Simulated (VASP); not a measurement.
# AlSi20H10Cl3 in VASP: single point with PBE+D3(BJ)

Aim: the single point of AlSi20H10Cl3 with PBE+D3(BJ).

Everything below comes from runs of VASP 6.6.1. Logs are shortened: lines on timing, memory, paths and dates and some standing lists are left out, and cuts for length are marked.

## (1) The cell of the first run

The cell holds a slab with vacuum, 34 atoms: a = 7.679 Å, b = 7.679 Å, c = 22.254 Å, α = 90.00°, β = 90.00°, γ = 90.00°.

## (2) Single point, PBE+D3(BJ)

INCAR reads:

```
SYSTEM = AlSi20H10Cl3
  ALGO = Normal
  EDIFF = 1E-6
  ENCUT = 400
  GGA = PE
  GGA_COMPAT = .FALSE.
  ISIF = 2
  ISMEAR = -1
  IVDW = 12
  LASPH = .TRUE.
  LCHARG = .FALSE.
  LREAL = Auto
  LWAVE = .FALSE.
  NBANDS = 80
  NELM = 120
  NELMDL = -8
  PREC = Accurate
  SIGMA = 0.002
```

KPOINTS reads:

```
k-points
0
G
  1 1 1
  0 0 0
```

POSCAR reads:

```
AlSi20H10Cl3
1.0
    7.6791800000      0.0000000000      0.0000000000
    0.0000000000      7.6791800000      0.0000000000
    0.0000000000      0.0000000000     22.2543620000
H Si Al Cl
10 20 1 3
Direct
    0.4093926695      0.0000000000      0.0449350109
    0.0906086327      0.0000000000      0.0449350109
    0.9093939718      0.0000000000      0.0449350109
    0.5906099349      0.0000000000      0.0449350109
    0.4093926695      0.5000013022      0.0449350109
    0.0906086327      0.5000013022      0.0449350109
    0.9093939718      0.5000013022      0.0449350109
    0.5906099349      0.5000013022      0.0449350109
    0.2162600694      0.4427035178      0.3629580574
    0.8114277827      0.3799494217      0.3564155198
    0.2500006511      0.0000000000      0.0838262629
    0.7500019533      0.0000000000      0.0838262629
    0.2500006511      0.5000013022      0.0838262629
    0.7500019533      0.5000013022      0.0838262629
    0.2619941192      0.2502350511      0.1332008529
    0.7444284416      0.2455991395      0.1429517503
    0.2660830974      0.7573595097      0.1365844593
    0.7523589758      0.7559661318      0.1382425612
    0.0137775127      0.2237869147      0.1835100912
    0.4901695233      0.2328243380      0.1861972048
    0.0130222237      0.7483611531      0.1871003986
    0.5066165919      0.7667615553      0.1950808565
    0.0143374683     -0.0088681344      0.2459383019
    0.5223734826      0.0207444024      0.2434848503
    0.0355897374      0.4945970794      0.2357065999
    0.5235845494      0.5144950372      0.2447969526
    0.2673853198      0.0949189887      0.2782465748
    0.7700431556      0.1399498384      0.2581785989
    0.2493886066      0.3828403554      0.2973843959
    0.7973507588      0.4129216922      0.2872335769
    0.5378959733      0.6154042489      0.3499718392
    0.5153284595      0.3984409794      0.4122742319
    0.7616959102      0.7967647587      0.3269920746
    0.3098507914      0.8188764946      0.3413892521
```

Potentials or basis: VASP PAW PBE potentials, release 64 (H, Si, Al, Cl).

Run with:

```
cat potpaw_PBE.64/H/POTCAR potpaw_PBE.64/Si/POTCAR potpaw_PBE.64/Al/POTCAR potpaw_PBE.64/Cl/POTCAR > POTCAR
mpirun -np 1 vasp_gam > vasp.out
```

OUTCAR:

```text
SYSTEM = AlSi20H10Cl3
   EDIFF = 1E-6
   ENCUT = 400
   GGA = PE
   ISIF = 2
   ISMEAR = -1
   IVDW = 12
   LASPH = .TRUE.
   LREAL = Auto
   NELM = 120
   NELMDL = -8
   PREC = Accurate
 IVDW          = 12

 ion  position               nearest neighbor table
   1  0.409  0.000  0.045-  11 1.50
   2  0.091  0.000  0.045-  11 1.50
   3  0.909  0.000  0.045-  12 1.50
   4  0.591  0.000  0.045-  12 1.50
   5  0.409  0.500  0.045-  13 1.50
   6  0.091  0.500  0.045-  13 1.50
   7  0.909  0.500  0.045-  14 1.50
   8  0.591  0.500  0.045-  14 1.50
   9  0.216  0.443  0.363-  29 1.55
  10  0.811  0.380  0.356-  30 1.56
  11  0.250  0.000  0.084-   1 1.50   2 1.50  17 2.21  15 2.22
  12  0.750  0.000  0.084-   4 1.50   3 1.50  18 2.23  16 2.30
  13  0.250  0.500  0.084-   5 1.50   6 1.50  15 2.21  17 2.30
  14  0.750  0.500  0.084-   8 1.50   7 1.50  18 2.31  16 2.36
  15  0.262  0.250  0.133-  20 2.12  13 2.21  11 2.22  19 2.22
  16  0.744  0.246  0.143-  20 2.18  19 2.26  12 2.30  14 2.36  28 2.70
  17  0.266  0.757  0.137-  11 2.21  21 2.25  22 2.26  13 2.30
  18  0.752  0.756  0.138-  12 2.23  22 2.27  21 2.28  14 2.31
  19  0.014  0.224  0.184-  15 2.22  16 2.26  23 2.26  25 2.39  28 2.58  27 3.04
  20  0.490  0.233  0.186-  24 2.08  15 2.12  16 2.18  26 2.54  28 2.77  27 2.87
  21  0.013  0.748  0.187-  25 2.24  17 2.25  23 2.28  18 2.28
  22  0.507  0.767  0.195-  24 2.23  26 2.23  17 2.26  18 2.27
  23  0.014  0.991  0.246-  28 2.21  27 2.22  19 2.26  21 2.28
  24  0.522  0.021  0.243-  20 2.08  28 2.14  27 2.18  22 2.23
  25  0.036  0.495  0.236-  21 2.24  30 2.25  29 2.31  19 2.39
  26  0.524  0.514  0.245-  22 2.23  30 2.43  31 2.47  20 2.54  29 2.61
  27  0.267  0.095  0.278-  24 2.18  23 2.22  29 2.26  34 2.56  20 2.87  19 3.04
  28  0.770  0.140  0.258-  24 2.14  30 2.20  23 2.21  19 2.58  16 2.70  20 2.77
  29  0.249  0.383  0.297-   9 1.55  27 2.26  25 2.31  26 2.61  31 3.08
  30  0.797  0.413  0.287-  10 1.56  28 2.20  25 2.25  26 2.43  31 2.89
  31  0.538  0.615  0.350-  32 2.17  33 2.27  34 2.35  26 2.47  30 2.89  29 3.08
  32  0.515  0.398  0.412-  31 2.17
  33  0.762  0.797  0.327-  31 2.27
  34  0.310  0.819  0.341-  31 2.35  27 2.56

  LATTYP: Found a simple tetragonal cell.
 ALAT       =     7.6791800000
 C/A-ratio  =     2.8980128087

  Lattice vectors:

 A1 = (   7.6791800000,   0.0000000000,   0.0000000000)
 A2 = (   0.0000000000,   7.6791800000,   0.0000000000)
 A3 = (   0.0000000000,   0.0000000000,  22.2543620000)

Analysis of symmetry for initial positions (statically):
=====================================================================
 Subroutine PRICEL returns:
 Original cell was already a primitive cell.

 Routine SETGRP: Setting up the symmetry group for a
 simple tetragonal supercell.
[... 167 lines left out ...]
   POTIM  = 0.5000    time-step for ionic-motion
   TEBEG  =    0.0;   TEEND  =   0.0 temperature during run
   PSTRESS=    0.0 pullay stress
   NELECT =     114.0000    total number of electrons
   NUPDOWN=      -1.0000    fix difference up-down
   EMIN   =  10.00;   EMAX   =-10.00  energy-range for DOS
   EFERMI =   0.00;   METHOD = LEGACY
   ISMEAR =    -1;   SIGMA  =   0.00  broadening in eV -4-tet -1-fermi 0-gaus
   EFERMI_NEDOS =   21; number of points for ismear=-14 and -15
   IALGO  =     38    algorithm
   IMIX   =      4    mixing-type and parameters
     AMIX     =   0.40;   BMIX     =  1.00
     AMIX_MAG =   1.60;   BMIX_MAG =  1.00
  volume/ion in A,a.u.               =      38.60       260.47
  Fermi-wavevector in a.u.,A,eV,Ry     =   0.725039  1.370125  7.152336  0.525682
  Thomas-Fermi vector in A             =   1.815660
   LORBIT       =      0    0 simple, 1 ext, 2 COOP (PROOUT), +10 PAW based schemes
   GGA     = PE    functional components
   LHFCALC =     F    Hartree Fock is set to
   AEXX    =    0.0000 exact exchange contribution
   IVDW    =    12    specifies the selected vdW correction
   LEPSILON=     F    determine dielectric tensor
   LRPA    =     F    only Hartree local field effects (RPA)
 non-spin polarized calculation
  energy-cutoff  :      400.00
  volume of cell :     1312.34
 maximum number of plane-waves:     11941
 NGX is ok and might be reduce to    50
   NGX = 25   NGY = 25   NGZ = 73

 number of electron     113.9999980 magnetization

 Free energy of the ion-electron system (eV)
  ---------------------------------------------------
  ext. energy  EPLUGINS =         0.00000000
  ---------------------------------------------------
  free energy    TOTEN  =      -140.70618800 eV

  energy without entropy =     -140.70618800  energy(sigma->0) =     -140.70618800

 E-fermi :  -1.2663     XC(G=0):  -4.1262

 val. band max:       -1.3216901424   @ k =   0.0000   0.0000   0.0000
 cond. band min:      -0.5745867575   @ k =   0.0000   0.0000   0.0000
 fundamental gap:      0.7471033849
 Fermi energy:        -1.2662703472

 k-point     1 :       0.0000    0.0000    0.0000
  band No.  band energies     occupation
      1     -17.0201      2.00000
      2     -16.7060      2.00000
      3     -16.4384      2.00000
      4     -13.5925      2.00000
      5     -11.9449      2.00000
      6     -11.6333      2.00000
[... 61 lines left out ...]
     68       1.6994      0.00000
     69       1.8179      0.00000
 [bands above 69 left out]

------------------------ aborting loop because EDIFF is reached ----------------------------------------

 Edisp (eV)   -6.47905

 E8    (eV) :    -2.6711

  FORCE on cell =-STRESS in cart. coord.  units (eV):
  Direction    XX          YY          ZZ          XY          YZ          ZX
  --------------------------------------------------------------------------------------
  -------------------------------------------------------------------------------------
  Total      59.64393    32.83166    17.48178     0.46960    -4.14469    -2.48583
  in kB      72.81687    40.08284    21.34280     0.57332    -5.06008    -3.03485
  external pressure =       44.75 kB  Pullay stress =        0.00 kB

 VOLUME and BASIS-vectors are now :
 -----------------------------------------------------------------------------
  energy-cutoff  :      400.00
  volume of cell :     1312.34
      direct lattice vectors                 reciprocal lattice vectors
     7.679180000  0.000000000  0.000000000     0.130222237  0.000000000  0.000000000
     0.000000000  7.679180000  0.000000000     0.000000000  0.130222237  0.000000000
     0.000000000  0.000000000 22.254362000     0.000000000  0.000000000  0.044935011

 POSITION                                       TOTAL-FORCE (eV/Angst)
 -----------------------------------------------------------------------------------
      3.14380      0.00000      1.00000        -0.813796     -0.113002     -0.269552
      0.69580      0.00000      1.00000         0.845116     -0.076216      0.119343
      6.98340      0.00000      1.00000        -0.906807      0.070508      0.023867
      4.53540      0.00000      1.00000         0.755627     -0.069956     -0.020805
      3.14380      3.83960      1.00000        -0.817054      0.012097     -0.132924
      0.69580      3.83960      1.00000         0.794539      0.124019      0.128987
[... 26 lines left out ...]
      5.84920      6.11850      7.27700        -0.482988     -0.649704      0.943112
      2.37940      6.28830      7.59740         0.318860     -0.807408      0.997089
 -----------------------------------------------------------------------------------
    total drift:                                0.000187     -0.002241      0.005193

  FREE ENERGIE OF THE ION-ELECTRON SYSTEM (eV)
  ---------------------------------------------------
  free  energy   TOTEN  =      -147.1852406244 eV

  energy  without entropy=     -147.1852406244  energy(sigma->0) =     -147.18524062
```

OSZICAR:

```text
N       E                     dE             d eps       ncg     rms          rms(c)
DAV:   1     0.652276340343E+03    0.65228E+03   -0.39234E+04   168   0.915E+02
DAV:   2    -0.626478101019E+02   -0.71492E+03   -0.67115E+03   208   0.194E+02
DAV:   3    -0.144532073877E+03   -0.81884E+02   -0.79857E+02   200   0.646E+01
[... 25 lines left out ...]
DAV:  29    -0.140706182110E+03   -0.18682E-04   -0.12248E-06   160   0.167E-03    0.132E-03
DAV:  30    -0.140706185288E+03   -0.31780E-05   -0.10012E-07   120   0.985E-04    0.106E-03
DAV:  31    -0.140706186347E+03   -0.10595E-05   -0.68079E-08   128   0.603E-04    0.133E-03
DAV:  32    -0.140706187650E+03   -0.13024E-05   -0.38919E-08   120   0.550E-04    0.255E-04
DAV:  33    -0.140706188002E+03   -0.35173E-06   -0.27341E-08   120   0.397E-04
   1 F= -.14718524E+03 E0= -.14718524E+03  d E =-.106129E-12
```

stdout:

```text
POSCAR found type information on POSCAR H SiAlCl
 POSCAR found :  4 types and      34 ions
 scaLAPACK will be used
 LDA part: xc-table for (Slater+PW92), standard interpolation
 POSCAR, INCAR and KPOINTS ok, starting setup
 FFT: planning ... GRIDC
 FFT: planning ... GRID_SOFT
 FFT: planning ... GRID
 WAVECAR not read
 entering main loop
```

Run time: 3.5 min. Hardware: 1 thread of Intel Xeon 8481C, shared host; peak memory 0.75 GiB.

What came out:

```
Free energy                : -147.1852 eV
Largest force              : 3.816 eV/Å
Band gap on the k mesh     : 0.75 eV
Dispersion energy per atom : -0.191 eV
```

Forces in eV/Å, atoms in the order of the input:
```
H   -0.814 -0.113 -0.270
H    0.845 -0.076  0.119
H   -0.907  0.071  0.024
H    0.756 -0.070 -0.021
H   -0.817  0.012 -0.133
H    0.795  0.124  0.129
H   -0.836 -0.046  0.085
H    0.734 -0.079  0.113
H    0.067 -0.341 -0.845
H   -0.051  0.562 -0.801
Si   0.539  0.249 -2.063
Si  -0.095  0.585 -1.007
Si   0.312  0.753 -1.329
Si   0.102 -0.227 -0.157
Si  -1.410 -0.049 -0.203
Si   1.352  0.218 -0.698
Si  -0.155 -0.788  0.245
Si   0.184 -0.719  0.097
Si   0.359  1.679 -0.298
Si   0.229  3.809 -0.073
Si  -0.163  0.244  0.638
Si   0.255 -0.143 -0.108
Si  -0.009 -0.419  0.663
Si  -0.320 -2.648  1.920
Si  -0.175 -1.400  0.467
Si  -0.563 -2.825  1.011
Si  -0.489 -0.097 -0.117
Si   0.615 -0.683 -0.530
Si   0.590  1.901  0.162
Si  -0.717  1.002  0.959
Al  -0.322  0.233 -0.244
Cl   0.273  0.735  0.324
Cl  -0.483 -0.650  0.943
Cl   0.319 -0.807  0.997
```

Levels at points of the mesh, in eV from the valence-band top:
```tsv
k point	band 53	band 54	band 55	band 56	band 57	band 58	band 59	band 60	band 61	band 62
(0.00, 0.00, 0.00)	-0.85	-0.67	-0.57	-0.25	0.00	0.75	1.12	1.37	1.64	1.83
```

Caveat: the k points lie up to 0.82 Å⁻¹ apart, too coarse for converged energies, forces and pressures; there is no dipole correction, which matters where the two faces differ.
